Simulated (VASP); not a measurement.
A run of VASP 6.6.1 is set up as follows.

File INCAR:

```
SYSTEM = SnSe2
PREC = Accurate
ENCUT = 500
EDIFF = 1E-7
ISMEAR = -1
SIGMA = 0.02
LREAL = .FALSE.
LASPH = .TRUE.
NELM = 120
ALGO = Normal
ISIF = 3
LWAVE = .FALSE.
LCHARG = .FALSE.
LDIPOL = .TRUE.
IDIPOL = 3
DIPOL = 0.5 0.5 0.500
GGA = PE
IBRION = 2
NSW = 80
EDIFFG = -0.005
GGA_COMPAT = .FALSE.
NELMIN = 4
NELMDL = -8
LATTICE_CONSTRAINTS = .TRUE. .TRUE. .FALSE.
```

File KPOINTS:

```
Automatic mesh
0
G
  12 12 1
  0 0 0
```

The input POSCAR:

```
SnSe2
1.0
    3.8545658600      0.0000000000      0.0000000000
   -1.9272829300      3.3381519553      0.0000000000
    0.0000000000      0.0000000000     18.0000000000
Sn Se
1 2
Direct
    0.0000000000      0.0000000000      0.5000000000
    0.3333333333      0.6666666667      0.5870142606
    0.6666666667      0.3333333333      0.4129857394
```

Potentials or basis: VASP PAW PBE potentials, release 64 (Sn_d, Se).

The run is started by

```sh
$ cat potpaw_PBE.64/Sn_d/POTCAR potpaw_PBE.64/Se/POTCAR > POTCAR
$ mpirun -np 1 vasp_std > vasp.out
```

Estimate the space group after relaxing (to 0.1 Å).

P-3m1 (No. 164).

Estimate the band gap on the k mesh.

0.79 eV (least direct gap 1.10 eV).

Final structure:
```yaml
crystal:
  lattice:
    - [3.86823, 0.00000, 0.00000]
    - [-1.93411, 3.34998, 0.00000]
    - [0.00000, 0.00000, 18.00000]
  atoms:
    - { symbol: Sn, position: [0.00000, 0.00000, 0.50000] }
    - { symbol: Se, position: [0.33333, 0.66667, 0.58869] }
    - { symbol: Se, position: [0.66667, 0.33333, 0.41131] }
```

Caveat: the relaxation moved the vacuum too, so the length across it says nothing of the material; semilocal functionals underestimate gaps, and a narrow one can read as zero; spin-orbit coupling is left out, which moves the levels of the heavy elements.

Cost: the PBE cell relaxation behind this (3 atoms in its input) took 5.4 min (wall time) on one MPI rank of Intel Xeon Platinum 8488C (Sapphire Rapids). The host was shared with other jobs.
